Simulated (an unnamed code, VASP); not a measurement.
**Zn2CdSe3 in VASP and in the unnamed code**

```
Zn Cd Se
1.0
    -2.07251    2.07251    8.90263
     2.07251   -2.07251    8.90263
     2.07251    2.07251   -8.90263
Zn Cd Se
2 1 3
Direct
  0.82848 0.82848 0.00000
  0.17152 0.17152 0.00000
  0.50000 0.50000 0.00000
  0.40637 0.90637 0.50000
  0.09363 0.59363 0.50000
  0.75000 0.25000 0.50000
```

Alike in both runs: functional PBE; k mesh 10 × 10 × 10; occupations gaussian, width 0.02 eV; no spin polarisation.

The unnamed code relaxed the structure, and its values are those at the end. VASP's run is a single point on that final structure, the one shown.

|  | VASP | unnamed code |
| --- | --- | --- |
| version | VASP 6.6.1 | unnamed code |
| potentials or method | VASP PAW PBE potentials, release 64 (Zn, Cd, Se) | scalar-relativistic, plane waves, PAW |
| plane-wave cutoff (eV) | 520 | 420 |
| valence electrons in the cell | 54 | 92 |

```csv
,VASP,unnamed code,unnamed code less VASP
gap on the k mesh at the Fermi level (eV),0.82,0.82,-0.001
least direct gap on the mesh (eV),0.82,0.82,-0.001
pressure (GPa),0.2,0.0,-0.23
rms of the force components (eV/Å),0.004,0.001,-0.0034
```

VASP's potentials hold 54 valence electrons a cell and the unnamed code's 92, so a difference there can come from the potentials and not from the codes.

Cost of the runs:

|  | VASP | unnamed code |
| --- | --- | --- |
| wall time | not given | 9.9 min |
| run on | 1 core | 1 thread |
| processor | Intel Xeon 8259CL | Intel Xeon at 2.5 GHz (Skylake/Cascade Lake) |
| launch command | `mpirun -np 1 vasp_std > vasp.out` | `dft run input.yaml --threads 1 --pin off --max-ram 2560MiB --backend cpu --events-out ev --progress --plain --runs-dir out` |

Each run was timed once on a host shared with other jobs, which can slow it. The unnamed code's time covers its whole relaxation, of 4 steps. The unnamed code was a development build.
